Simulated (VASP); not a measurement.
Input of a VASP 6.6.1 run:

INCAR

```
SYSTEM = TePb
  PREC = Accurate
  ENCUT = 520
  EDIFF = 1E-6
  ISMEAR = 0
  SIGMA = 0.01
  LREAL = .False.
  LASPH = .True.
  NELM = 80
  ALGO = Normal
  ISIF = 2
  LWAVE = .False.
  LCHARG = .True.
  GGA = PE
  LELF = .True.
  LVHAR = .True.
  NBANDS = 28
```

KPOINTS

```
regular mesh
0
Gamma
  6 6 4
  0 0 0
```

Contents of POSCAR:

```
TePb
1.0
    5.5300314096      0.0000000000      0.0000000000
   -2.7650157048      4.7891476844      0.0000000000
    0.0000000000      0.0000000000      6.6205249585
Pb Te
2 2
Direct
    0.3333333333      0.6666666667     -0.0620514360
    0.6666666667      0.3333333333      0.4379485640
    0.3333333333      0.6666666667      0.4370514360
    0.6666666667      0.3333333333      0.9370514360
```

Potentials or basis: VASP PAW PBE potentials, release 64 (Pb_d, Te).

Launch:

```bash
$ cat potpaw_PBE.64/Pb_d/POTCAR potpaw_PBE.64/Te/POTCAR > POTCAR
$ mpirun -np 1 vasp_std > vasp.out
```

(1) Predict the pressure.

(2) What does it give for the band gap on the k mesh?

## Answers

(1) 0.0 GPa.

(2) 1.14 eV.

Caveat: the structure was generated, so it needn't be the stable form of TePb; spin-orbit coupling is left out, which moves the levels of the heavy elements.

Run time: the PBE single point behind this (4 atoms in its input) took 64 s on one MPI rank of Intel Xeon Platinum 8488C (Sapphire Rapids). The host was shared with other jobs, which can slow a run.
